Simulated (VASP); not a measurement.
Wanted: the native input for a VASP 6.6.1 run.

```yaml
Task: single point
Functional: PBE
Potentials_or_basis: VASP PAW PBE potentials, release 64 (Tc_pv, Sn_d)
Cutoff: 500 eV
k_mesh: 6 × 6 × 6
Occupations: fermi-dirac, width 0.05 eV
Spin: no spin polarisation
Dipole_correction: no
Further_INCAR_settings: ALGO = Normal; EDIFF = 1e-06; NBANDS = 34
```

The structure of Tc3Sn lies in POSCAR:

```
Tc3Sn
1.0
    0.0000000000      3.1721900000      3.1721900000
    3.1721900000      0.0000000000      3.1721900000
    3.1721900000      3.1721900000      0.0000000000
Tc Sn
3 1
Direct
    0.2500000000      0.2500000000      0.2500000000
    0.7500000000      0.7500000000      0.7500000000
    0.5078809907      0.4921190093      0.5078809907
    0.0000000000      0.0000000000      0.0000000000
```

These files were run (other wordings do the same):

INCAR

```
PREC = Accurate ; ENCUT = 500
EDIFF = 1E-6 ; ISMEAR = -1
SIGMA = 0.05 ; LREAL = False
LASPH = True ; NELM = 120
ALGO = Normal ; ISIF = 2
LWAVE = False ; LCHARG = False
GGA = PE ; NBANDS = 34
GGA_COMPAT = False
```

KPOINTS

```
Automatic mesh
0
Gamma
  6 6 6
```

Potentials or basis: VASP PAW PBE potentials, release 64 (Tc_pv, Sn_d).

Run with:

```console
$ cat potpaw_PBE.64/Tc_pv/POTCAR potpaw_PBE.64/Sn_d/POTCAR > POTCAR
$ mpirun -np 1 vasp_std > vasp.out
```

It gave:

```yaml
Pressure: -2.0 GPa
Largest_force: 0.094 eV/Å
Band_gap_on_the_k_mesh: zero (an odd number of electrons rules out a gap without spin polarisation)
```

Caveat: spin-orbit coupling is left out, which moves the levels of the heavy elements.

It used 77 s of CPU time on 1 thread of Intel Xeon 8481C, with other jobs on the host.
